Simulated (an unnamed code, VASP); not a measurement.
**One calculation of C3N4, two programs**

```
C N
1.0
     0.00000    3.44465    3.44465
     3.44465    0.00000    3.44465
     3.44465    3.44465    0.00000
C N
6 8
Direct
  0.50000 0.00000 0.50000
  0.50000 0.00000 0.00000
  0.00000 0.00000 0.50000
  0.00000 0.50000 0.00000
  0.00000 0.50000 0.50000
  0.50000 0.50000 0.00000
  0.85757 0.42729 0.85757
  0.14243 0.14243 0.14243
  0.85757 0.85757 0.85757
  0.57271 0.14243 0.14243
  0.85757 0.85757 0.42729
  0.42729 0.85757 0.85757
  0.14243 0.14243 0.57271
  0.14243 0.57271 0.14243
```

Alike in both runs: task single point; functional PBE; k mesh 4 × 4 × 4; occupations gaussian, width 0.1 eV; no spin polarisation.

|  | VASP | unnamed code |
| --- | --- | --- |
| version | VASP 6.6.1 | unnamed code |
| potentials or method | VASP PAW PBE potentials, release 64 (C, N), cutoff 520 eV | scalar-relativistic, plane waves, PAW |
| valence electrons in the cell | 64 | 64 |

VASP gave:

```
gap on the k mesh at the Fermi level (eV) : none
rms of the force components (eV/Å)        : 0.009
```

What did the unnamed code give for the same quantities?

gap on the k mesh at the Fermi level (eV): none; rms of the force components (eV/Å): 0.014.

Atom by atom the forces differ by 0.005 eV/Å (rms over components). A gap of «none» marks a metal or a gap that the smearing closes.

The k mesh is coarse, so the values compare programs but aren't converged.

Cost of the runs:

|  | VASP | unnamed code |
| --- | --- | --- |
| wall time | not given | 2.8 s |
| run on | 1 core | 1 thread |
| processor | AMD EPYC 7R13 | Arm Neoverse V1 |
| launch command | `mpirun -np 1 vasp_std > vasp.out` | `dft run input.yaml --threads 1 --pin off --max-ram 2560MiB --backend cpu --events-out ev --progress --plain --runs-dir out` |

Each time is that of a single run on a shared host, so it is rough. A run may also have computed things that aren't shown. The unnamed code was a development build. These times show the scale of the cost.
